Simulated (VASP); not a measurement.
# Al in VASP: single point with PBE

Aim: the single point of Al with PBE.

All numbers are computed with VASP 6.6.1; they aren't measurements. Logs are shortened: lines on timing, memory, paths and dates and some standing lists are left out, and cuts for length are marked.

**1. The cell of the first run**

The cell holds a sublattice, 1 atom: a = 4.364 Å, b = 4.364 Å, c = 4.364 Å, α = 60.00°, β = 60.00°, γ = 60.00°.

**2. Single point, PBE**

File INCAR:

```
PREC     = Accurate       # precision mode
ENCUT    = 400            # plane-wave cutoff, eV
EDIFF    = 1E-6           # SCF threshold, eV
ISMEAR   = 0              # smearing method
SIGMA    = 0.1            # smearing width, eV
LREAL    = F              # projectors in reciprocal space
LASPH    = T              # aspherical terms in the spheres
NELM     = 120            # most SCF steps
ALGO     = Normal         # electronic algorithm
ISIF     = 2              # what is computed and relaxed
LWAVE    = F              # write WAVECAR
LCHARG   = T              # write CHGCAR
GGA      = PE             # functional
LELF     = T              # ELF
LVHAR    = T            
NBANDS   = 8              # bands
GGA_COMPAT= F
```

File KPOINTS:

```
Automatic mesh
0
Gamma
  10 10 10
```

File POSCAR:

```
Al
1.0
    0.0000000000      3.0855970000      3.0855970000
    3.0855970000      0.0000000000      3.0855970000
    3.0855970000      3.0855970000      0.0000000000
Al
1
Direct
    0.7500000000      0.7500000000      0.7500000000
```

Potentials or basis: VASP PAW PBE potentials, release 64 (Al).

Launch:

```bash
$ cat potpaw_PBE.64/Al/POTCAR > POTCAR
$ mpirun -np 1 vasp_std > vasp.out
```

OUTCAR:

```text
PREC = Accurate
   ENCUT = 400
   EDIFF = 1E-6
   ISMEAR = 0
   LREAL = F
   LASPH = T
   NELM = 120
   ISIF = 2
   GGA = PE

 ion  position               nearest neighbor table
   1  0.750  0.750  0.750-

  LATTYP: Found a face centered cubic cell.
 ALAT       =     6.1711940000

  Lattice vectors:

 A1 = (   0.0000000000,   3.0855970000,   3.0855970000)
 A2 = (   3.0855970000,   0.0000000000,   3.0855970000)
 A3 = (   3.0855970000,   3.0855970000,   0.0000000000)

Analysis of symmetry for initial positions (statically):
=====================================================================
 Subroutine PRICEL returns:
 Original cell was already a primitive cell.

 Routine SETGRP: Setting up the symmetry group for a
 face centered cubic supercell.

 Subroutine GETGRP returns: Found 48 space group operations
 (whereof 24 operations were pure point group operations)
 out of a pool of 48 trial point group operations.

The static configuration has the point symmetry T_d .
 The point group associated with its full space group is O_h .

Analysis of symmetry for dynamics (positions and initial velocities):
=====================================================================
 Subroutine PRICEL returns:
 Original cell was already a primitive cell.

 Routine SETGRP: Setting up the symmetry group for a
 face centered cubic supercell.

 Subroutine GETGRP returns: Found 48 space group operations
 (whereof 24 operations were pure point group operations)
 out of a pool of 48 trial point group operations.

The dynamic configuration has the point symmetry T_d .
 The point group associated with its full space group is O_h .

 Subroutine INISYM returns: Found 48 space group operations
 (whereof 24 operations are pure point group operations),
 and found     1 'primitive' translations

----------------------------------------------------------------------------------------

                                     Primitive cell

  volume of cell :      58.7554

  direct lattice vectors                    reciprocal lattice vectors
     0.000000000  3.085597000  3.085597000    -0.162043196  0.162043196  0.162043196
     3.085597000  0.000000000  3.085597000     0.162043196 -0.162043196  0.162043196
     3.085597000  3.085597000  0.000000000     0.162043196  0.162043196 -0.162043196

  length of vectors
     4.363693125  4.363693125  4.363693125     0.280667049  0.280667049  0.280667049

  position of ions in fractional coordinates (direct lattice)
     0.750000000  0.750000000  0.750000000

  ion indices of the primitive-cell ions
   primitive index   ion index
                 1           1

----------------------------------------------------------------------------------------

 KPOINTS: Automatic mesh

Automatic generation of k-mesh.
 Grid dimensions read from file:
 generate k-points for:   10   10   10

 Generating k-lattice:

  Cartesian coordinates                     Fractional coordinates (reciprocal lattice)
    -0.016204320  0.016204320  0.016204320     0.100000000  0.000000000  0.000000000
     0.016204320 -0.016204320  0.016204320     0.000000000  0.100000000  0.000000000
     0.016204320  0.016204320 -0.016204320     0.000000000  0.000000000  0.100000000

  Length of vectors
     0.028066705  0.028066705  0.028066705

  Shift w.r.t. Gamma in fractional coordinates (k-lattice)
     0.000000000  0.000000000  0.000000000

 Subroutine IBZKPT returns following result:
 ===========================================

 Found     47 irreducible k-points:

 Following reciprocal coordinates:
            Coordinates               Weight
  0.000000  0.000000  0.000000      1.000000
  0.100000  0.000000  0.000000      8.000000
  0.200000  0.000000  0.000000      8.000000
  0.300000  0.000000  0.000000      8.000000
  0.400000  0.000000  0.000000      8.000000
  0.500000  0.000000  0.000000      4.000000
[... 16 lines left out ...]
  0.300000  0.300000  0.000000      6.000000
  0.400000  0.300000  0.000000     24.000000
 [... further k-points ...]
   k-points           NKPTS =     47   k-points in BZ     NKDIM =     47   number of bands    NBANDS=      8
   number of dos      NEDOS =    301   number of ions     NIONS =      1
   total plane-waves  NPLWV =  21952
   dimension x,y,z NGX =    28 NGY =   28 NGZ =   28
   dimension x,y,z NGXF=    56 NGYF=   56 NGZF=   56
   ions per type =               1
   NGX,Y,Z   is equivalent  to a cutoff of  10.67, 10.67, 10.67 a.u.
   NGXF,Y,Z  is equivalent  to a cutoff of  21.33, 21.33, 21.33 a.u.
 SYSTEM =  unknown system
   PREC   = accura    normal or accurate (medium, high low for compatibility)
   ISTART =      0    job   : 0-new  1-cont  2-samecut
   ICHARG =      2    charge: 1-file 2-atom 10-const
   ISPIN  =      1    spin polarized calculation?
   LNONCOLLINEAR =      F non collinear calculations
   LSORBIT =      F    spin-orbit coupling
   LASPH  =      T    aspherical Exc in radial PAW
   ENCUT  =  400.0 eV  29.40 Ry    5.42 a.u.   7.12  7.12  7.12*2*pi/ulx,y,z
   NELM   =    120;   NELMIN=  2; NELMDL= -5     # of ELM steps
   EDIFF  = 0.1E-05   stopping-criterion for ELM
   LREAL  =      F    real-space projection
   EDIFFG = 0.1E-04   stopping-criterion for IOM
   NSW    =      0    number of steps for IOM
   IBRION =     -1    ionic relax: 0-MD 1-quasi-New 2-CG
   NFREE  =      0    steps in history (QN), initial steepest desc. (CG)
   ISIF   =      2    stress and relaxation
   ISYM   =      2    0-nonsym 1-usesym 2-fastsym
   POTIM  = 0.5000    time-step for ionic-motion
   TEBEG  =    0.0;   TEEND  =   0.0 temperature during run
   PSTRESS=    0.0 pullay stress
   NELECT =       3.0000    total number of electrons
   NUPDOWN=      -1.0000    fix difference up-down
   EMIN   =  10.00;   EMAX   =-10.00  energy-range for DOS
   EFERMI =   0.00;   METHOD = LEGACY
   ISMEAR =     0;   SIGMA  =   0.10  broadening in eV -4-tet -1-fermi 0-gaus
   EFERMI_NEDOS =   21; number of points for ismear=-14 and -15
   IALGO  =     38    algorithm
   IMIX   =      4    mixing-type and parameters
     AMIX     =   0.40;   BMIX     =  1.00
     AMIX_MAG =   1.60;   BMIX_MAG =  1.00
  volume/ion in A,a.u.               =      58.76       396.50
  Fermi-wavevector in a.u.,A,eV,Ry     =   0.607341  1.147708  5.018690  0.368863
  Thomas-Fermi vector in A             =   1.661767
   LORBIT       =      0    0 simple, 1 ext, 2 COOP (PROOUT), +10 PAW based schemes
   GGA     = PE    functional components
   LHFCALC =     F    Hartree Fock is set to
   AEXX    =    0.0000 exact exchange contribution
   IVDW    =     0    specifies the selected vdW correction
   LEPSILON=     F    determine dielectric tensor
   LRPA    =     F    only Hartree local field effects (RPA)
 non-spin polarized calculation
 Gauss-broadening in eV      SIGMA  =   0.10
  energy-cutoff  :      400.00
  volume of cell :       58.76
 maximum number of plane-waves:      1090
   NGX = 15   NGY = 15   NGZ = 15

 number of electron       3.0000000 magnetization

 Free energy of the ion-electron system (eV)
  ---------------------------------------------------
  ext. energy  EPLUGINS =         0.00000000
  ---------------------------------------------------
  free energy    TOTEN  =        -1.65399702 eV

  energy without entropy =       -1.64533747  energy(sigma->0) =       -1.64966724

 E-fermi :  -0.0795     XC(G=0):  -6.1657

 val. band max:       -0.0940261086   @ k =   0.4000   0.4000   0.0000
 cond. band min:      -0.0772503852   @ k =   0.5000   0.4000   0.1000
 fundamental gap:      0.0167757234
 Fermi energy:        -0.0795055223

 k-point     1 :       0.0000    0.0000    0.0000
  band No.  band energies     occupation
      1      -5.5143      2.00000
      2       3.7876      0.00000
      3       3.7876      0.00000
      4       3.7876      0.00000
      5       6.7226      0.00000
      6       7.4492      0.00000
      7       7.4492      0.00000
      8       7.4492      0.00000

 k-point     2 :       0.1000    0.0000    0.0000
  band No.  band energies     occupation
      1      -5.4172      2.00000
      2       3.0771      0.00000
      3       3.7068      0.00000
      4       3.7068      0.00000
      5       6.8467      0.00000
      6       7.5589      0.00000
      7       7.6261      0.00000
      8       7.6261      0.00000

 k-point     3 :       0.2000    0.0000    0.0000
  band No.  band energies     occupation
      1      -5.1331      2.00000
      2       1.7530      0.00000
      3       3.5272      0.00000
      4       3.5272      0.00000
      5       6.3631      0.00000
      6       7.8117      0.00000
      7       7.8117      0.00000
      8       8.6071      0.00000

 k-point     4 :       0.3000    0.0000    0.0000
  band No.  band energies     occupation
      1      -4.6927      2.00000
      2       0.4341      0.00000
      3       3.3499      0.00000
      4       3.3499      0.00000
      5       5.9683      0.00000
      6       7.5027      0.00000
      7       7.5027      0.00000
      8       9.2451      0.00000

 k-point     5 :       0.4000    0.0000    0.0000
  band No.  band energies     occupation
      1      -4.1933      2.00000
      2      -0.6251      2.00000
      3       3.2314      0.00000
      4       3.2314      0.00000
      5       5.7396      0.00000
      6       7.1623      0.00000
      7       7.1623      0.00000
      8       8.9664      0.00000
[... 177 lines left out ...]
 k-point    22 :      -0.2000    0.2000    0.0000
  band No.  band energies     occupation
      1      -4.5430      2.00000
      2       0.7901      0.00000
      3       1.7406      0.00000
      4       3.4207      0.00000
      5       6.7423      0.00000
      6       7.4920      0.00000
      7       8.1363      0.00000
      8       8.3160      0.00000

 k-point    23 :       0.3000    0.3000    0.0000
  band No.  band energies     occupation
      1      -4.4100      2.00000
      2       0.9678      0.00000
      3       2.3813      0.00000
      4       2.3813      0.00000
      5       5.1336      0.00000
      6       5.2153      0.00000
      7      10.2557      0.00000
      8      10.2557      0.00000

 k-point    24 :       0.4000    0.3000    0.0000
  band No.  band energies     occupation
      1      -4.0187      2.00000
      2       0.3366      0.00000
      3       1.8496      0.00000
      4       2.2337      0.00000
      5       4.8331      0.00000
      6       5.4254      0.00000
      7      10.1663      0.00000
      8      10.2077      0.00000

 [... further k-points ...]

------------------------ aborting loop because EDIFF is reached ----------------------------------------

  FORCE on cell =-STRESS in cart. coord.  units (eV):
  Direction    XX          YY          ZZ          XY          YZ          ZX
  --------------------------------------------------------------------------------------
  -------------------------------------------------------------------------------------
  Total       -1.6184780     -1.6184780     -1.6184780      0.0000000      0.0000000      0.0000000
  in kB      -44.1336434    -44.1336434    -44.1336434      0.0000000      0.0000000      0.0000000
  external PRESSURE =     -44.1336434 kB  Pullay stress =       0.0000000 kB

 VOLUME and BASIS-vectors are now :
 -----------------------------------------------------------------------------
  energy-cutoff  :      400.00
  volume of cell :       58.76
      direct lattice vectors                 reciprocal lattice vectors
     0.000000000  3.085597000  3.085597000    -0.162043196  0.162043196  0.162043196
     3.085597000  0.000000000  3.085597000     0.162043196 -0.162043196  0.162043196
     3.085597000  3.085597000  0.000000000     0.162043196  0.162043196 -0.162043196

 POSITION                                       TOTAL-FORCE (eV/Angst)
 -----------------------------------------------------------------------------------
      4.62840      4.62840      4.62840        -0.000000     -0.000000      0.000000
 -----------------------------------------------------------------------------------
    total drift:                               -0.000000     -0.000000     -0.000000

  FREE ENERGIE OF THE ION-ELECTRON SYSTEM (eV)
  ---------------------------------------------------
  free  energy   TOTEN  =        -1.6539970189 eV

  energy  without entropy=       -1.6453374664  energy(sigma->0) =       -1.64966724
```

Run time: 9.3 s. Hardware: 1 thread of Intel Xeon Platinum 8375C at 2.90GHz (Ice Lake), shared host; peak memory 0.15 GiB.

What came out:

```
Free energy : -1.6540 eV
Pressure    : -4.4 GPa
```
